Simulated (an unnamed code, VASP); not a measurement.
Two plane-wave programs on MnO

```
Mn O
1.0
     3.11326    0.00000    0.00000
    -1.55663    2.69616    0.00000
     0.00000    0.00000   10.60947
Mn O
4 4
Direct
  0.33333 0.66667 0.87819
  0.66667 0.33333 0.12181
  0.66667 0.33333 0.37819
  0.33333 0.66667 0.62181
  0.66667 0.33333 0.75000
  0.00000 0.00000 0.00000
  0.33333 0.66667 0.25000
  0.00000 0.00000 0.50000
```

Alike in both runs: functional PBE; k mesh 6 × 6 × 2; occupations gaussian, width 0.1 eV; collinear spin.

The unnamed code relaxed the structure, and its values are those at the end. VASP's run is a single point on that final structure, the one shown.

|  | VASP | unnamed code |
| --- | --- | --- |
| version | VASP 6.6.1 | unnamed code |
| potentials or method | VASP PAW PBE potentials, release 64 (Mn_pv, O) | scalar-relativistic, plane waves, PAW |
| plane-wave cutoff (eV) | 600 | 420 |
| valence electrons in the cell | 76 | 84 |

|  | VASP | unnamed code | unnamed code less VASP |
| --- | --- | --- | --- |
| gap on the k mesh at the Fermi level (eV) | none | none | - |
| pressure (GPa) | 0.0 | 0.0 | -0.04 |
| net moment per atom (μB) | 2.40 | 2.40 | -0.001 |
| size of the moment on the site where the two differ most (μB) | 4.35 | 4.05 | -0.296 |

Site moments also hang on the region over which each program counts them. A gap of «none» marks a metal or a gap that the smearing closes. VASP's potentials hold 76 valence electrons a cell and the unnamed code's 84, so a difference there can come from the potentials and not from the codes.

The k mesh is coarse, so the values compare programs but aren't converged.

Cost of the runs:

- unnamed code: 185 s of wall time on 1 thread of an Arm Neoverse N1, started by `dft run input.yaml --threads 1 --pin off --max-ram 2560MiB --backend cpu --events-out ev --progress --plain --runs-dir out`.

Each run was timed once on a host shared with other jobs, which can slow it. The unnamed code's time covers its whole relaxation, of 11 steps. The unnamed code was a development build. These times show the scale of the cost.
